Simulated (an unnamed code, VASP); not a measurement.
# InAs: VASP beside the unnamed code

Contents of POSCAR:

```
InAs
1.0
    0.1315495879      3.0639564421      3.0639564421
    3.0639564421      0.1315495879      3.0639564421
    3.0639564421      3.0639564421      0.1315495879
In As
1 1
Direct
    0.0037008945      0.0037008945      0.0037008945
    0.2462991055      0.2462991055      0.2462991055
```

The input INCAR.step1:

```
SYSTEM = InAs
PREC = Accurate
ENCUT = 520
ISMEAR = -1
SIGMA = 0.02
LREAL = .FALSE.
LASPH = .TRUE.
NELM = 150
LNONCOLLINEAR = .TRUE.
MAGMOM = 0 0 0 0 0 0
LSORBIT = .TRUE.
GGA_COMPAT = .FALSE.
NBANDS = 30
GGA = PE
ALGO = Normal
EDIFF = 1E-4
LWAVE = .TRUE.
LCHARG = .FALSE.
```

The input INCAR.step2:

```
SYSTEM = InAs
PREC = Accurate
ENCUT = 520
EDIFF = 1E-6
ISMEAR = -1
SIGMA = 0.02
LREAL = .FALSE.
LASPH = .TRUE.
NELM = 150
ALGO = Normal
ISIF = 2
LWAVE = .FALSE.
LCHARG = .FALSE.
LNONCOLLINEAR = .TRUE.
MAGMOM = 0 0 0 0 0 0
LORBIT = 11
LSORBIT = .TRUE.
GGA_COMPAT = .FALSE.
LORBMOM = .TRUE.
METAGGA = R2SCAN
LMIXTAU = .TRUE.
NBANDS = 30
ISTART = 1
```

The input KPOINTS:

```
Automatic mesh
0
G
  8 8 8
  0 0 0
```

Input for the unnamed code:

```yaml
crystal:
  lattice:
    - [0.1315495879, 3.0639564421, 3.0639564421]
    - [3.0639564421, 0.1315495879, 3.0639564421]
    - [3.0639564421, 3.0639564421, 0.1315495879]
  atoms:
    - { symbol: In, position: [0.0037008945, 0.0037008945, 0.0037008945] }
    - { symbol: As, position: [0.2462991055, 0.2462991055, 0.2462991055] }
kpoints:
  mp_grid: { grid: [8, 8, 8] }
  band_path:
    path:
      - [0.0, 0.0, 0.0]
      - [-0.5, -0.5, 0.0]
      - [-0.375, -0.375, 0.25]
      - [-0.375, 0.0, 0.375]
      - [0.0, 0.0, 0.5]
      - [-0.5, -0.25, 0.25]
      - [-0.027344, -0.027344, -0.027344]
    npoints: 1
hamiltonian:
  xc: r2scan
scf:
  occupations: { method: fermi_dirac, width: 0.02 }
  n_extra_bands: 8
magnetization:
  noncollinear: true
  spin_orbit: true
output:
  forces: true
  stress: true
  eigenvalues: true
```

Change from the starting cell: epitaxial_111 strain -4.0%.

Alike in both runs: task single point; functional r2SCAN; k mesh 8 × 8 × 8; occupations fermi-dirac, width 0.02 eV; non-collinear spin, spin-orbit coupling.

|  | VASP | unnamed code |
| --- | --- | --- |
| version | VASP 6.6.1 | unnamed code |
| potentials or method | VASP PAW PBE potentials, release 64 (In_d, As) | plane waves, PAW |
| plane-wave cutoff (eV) | 520 | 500 |
| valence electrons in the cell | 18 | 28 |

```tsv
	VASP	unnamed code	unnamed code less VASP
pressure (GPa)	3.7	3.6	-0.03
traceless stress, the component that is largest in VASP (GPa)	-1.84	-1.83	+0.010
```

VASP's potentials were made for PBE, not for r2SCAN. The functional is the same, so the differences come from potentials, cutoffs and numerics. VASP's potentials hold 18 valence electrons a cell and the unnamed code's 28, so a difference there can come from the potentials and not from the codes.

Time and hardware:

- unnamed code: 9.3 s of wall time on 1 NVIDIA H100 GPU, with 2 threads of an AMD EPYC 7R13 (Zen 3).

Each run was timed once on a shared host, so it is rough. A run may also have computed things that aren't shown. The unnamed code was a development build. These times show the scale of the cost.
